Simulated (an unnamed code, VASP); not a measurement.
This is a calculation of NiMoIrPdW for VASP 6.6.1.

Contents of INCAR:

```
ALGO = Fast ; EDIFF = 1E-6
EDIFFG = -0.01 ; ENCUT = 600
GGA = PE ; IBRION = 2
ISIF = 3 ; ISMEAR = -1
ISPIN = 2 ; IVDW = 12
LASPH = True ; LCHARG = False
LMAXMIX = 4 ; LORBIT = 11
LREAL = False ; LWAVE = False
MAGMOM = 1 1 0 0.6 0 ; NELM = 150
NSW = 60 ; PREC = Accurate
SIGMA = 0.05
```

Contents of KPOINTS:

```
k-points
0
Gamma
  8 8 2
```

The input POSCAR:

```
NiMoIrPdW
1.0
    2.7661600000      0.0000000000      0.0000000000
   -1.3830800000      2.3955700000      0.0000000000
    0.0000000000      0.0000000000     11.0229200000
Ni Mo Pd Ir W
1 1 1 1 1
Direct
    0.3333300000      0.6666700000      0.5971200000
    0.0000000000      0.0000000000      0.4107400000
    0.6666700000      0.3333300000      0.7952000000
    0.6666700000      0.3333300000      0.1996000000
    0.3333300000      0.6666700000      0.9973400000
```

Potentials or basis: VASP PAW PBE potentials, release 64 (Ni, Mo_sv, Pd, Ir, W_sv).

Launch:

```console
$ cat potpaw_PBE.64/Ni/POTCAR potpaw_PBE.64/Mo_sv/POTCAR potpaw_PBE.64/Pd/POTCAR potpaw_PBE.64/Ir/POTCAR potpaw_PBE.64/W_sv/POTCAR > POTCAR
$ mpirun -np 1 vasp_std > vasp.out
```

Q: Set up the same calculation for the unnamed code. Potentials there: unnamed-code PAW.

A: As run (the cutoff follows the program's own potentials):

input.yaml

```yaml
crystal:
  lattice:
    - [2.76616, 0.0, 0.0]
    - [-1.38308, 2.39557, 0.0]
    - [0.0, 0.0, 11.02292]
  atoms:
    - { symbol: Ni, position: [0.33333, 0.66667, 0.59712], spin: 1.0 }
    - { symbol: Mo, position: [0.0, 0.0, 0.41074], spin: 1.0 }
    - { symbol: Pd, position: [0.66667, 0.33333, 0.7952] }
    - { symbol: Ir, position: [0.66667, 0.33333, 0.1996], spin: 0.6 }
    - { symbol: W, position: [0.33333, 0.66667, 0.99734] }
hamiltonian:
  xc: pbe
  pseudopotentials: { kind: paw }
  dispersion: d3bj
magnetization:
  spin_polarized: true
kpoints:
  mp_grid: { grid: [8, 8, 2] }
scf:
  occupations: { method: fermi_dirac, width: 0.05 }
output:
  forces: true
  stress: true
  eigenvalues: true
relax:
  f_tol: 0.01
  max_steps: 40
  cell: { stress_tol: 0.05 }
```

Potentials or basis: unnamed-code PAW.

The run is started by

```sh
$ dft run input.yaml --threads 8 --pin off --max-ram 20480MiB --backend cpu --events-out ev --progress --plain --runs-dir out
```

Both were run:

|  | VASP | unnamed code | unnamed code less VASP |
| --- | --- | --- | --- |
| gap on the k mesh at the Fermi level, each at its own relaxed structure (eV) | none | none | - |
| net moment per atom (μB) | 0.00 | 0.00 | 0.000 |
| relaxed volume (Å³/atom) | 14.25 | 14.23 | -0.027 |
| relaxed length of the cell vector where the two differ most in proportion (Å) | 2.743 | 2.741 | -0.0025 |

A gap of «none» marks a metal or a gap that the smearing closes. VASP's potentials hold 57 valence electrons a cell and the unnamed code's 81, so a difference there can come from the potentials and not from the codes.

Neither program's run includes spin-orbit coupling. Noted on the unnamed code's run: the plane-wave basis is chosen anew once the cell has moved, so the energies of steps on either side of that aren't comparable.

Cost of the runs:

|  | VASP | unnamed code |
| --- | --- | --- |
| wall time | not given | 29 s |
| run on | 1 core | 8 threads |
| processor | virtual AMD Turin | Arm Neoverse V1 |
| launch command | `mpirun -np 1 vasp_std > vasp.out` | `dft run input.yaml --threads 8 --pin off --max-ram 20480MiB --backend cpu --events-out ev --progress --plain --runs-dir out` |

Each run was timed once on a host shared with other jobs, which can slow it. The unnamed code's time covers its whole relaxation, of 6 steps. The unnamed code was a development build.
